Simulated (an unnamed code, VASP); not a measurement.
# Two plane-wave programs on Cr

```
CELL_PARAMETERS angstrom
-1.41574 1.41574 1.41574
1.41574 -1.41574 1.41574
1.41574 1.41574 -1.41574
ATOMIC_POSITIONS crystal
Cr 0.00000 0.00000 0.00000
```

Alike in both runs: functional r2SCAN; k mesh 10 × 10 × 10; occupations gaussian, width 0.1 eV; no spin polarisation.

The unnamed code relaxed the structure, and its values are those at the end. VASP's run is a single point on that final structure, the one shown.

|  | VASP | unnamed code |
| --- | --- | --- |
| version | VASP 6.6.1 | unnamed code |
| potentials or method | VASP PAW PBE potentials, release 64 (Cr_pv) | scalar-relativistic, plane waves, PAW |
| plane-wave cutoff (eV) | 550 | 500 |
| valence electrons in the cell | 12 | 14 |

```csv
,VASP,unnamed code,unnamed code less VASP
gap on the k mesh at the Fermi level (eV),none,none,-
pressure (GPa),0.7,0.1,-0.63
```

VASP's potentials were made for PBE, not for r2SCAN. A gap of «none» marks a metal or a gap that the smearing closes. VASP's potentials hold 12 valence electrons a cell and the unnamed code's 14, so a difference there can come from the potentials and not from the codes.

How long it took:

- unnamed code: 2 s of wall time on 8 threads of an Intel Xeon at 2.7 GHz, started by `dft run input.yaml --threads 8 --pin off --max-ram 20480MiB --backend cpu --events-out ev --progress --plain --runs-dir out`.

Each time is that of a single run on a shared host, so it is rough. The unnamed code's time covers its whole relaxation, of 4 steps. The unnamed code was a development build. These times show the scale of the cost.
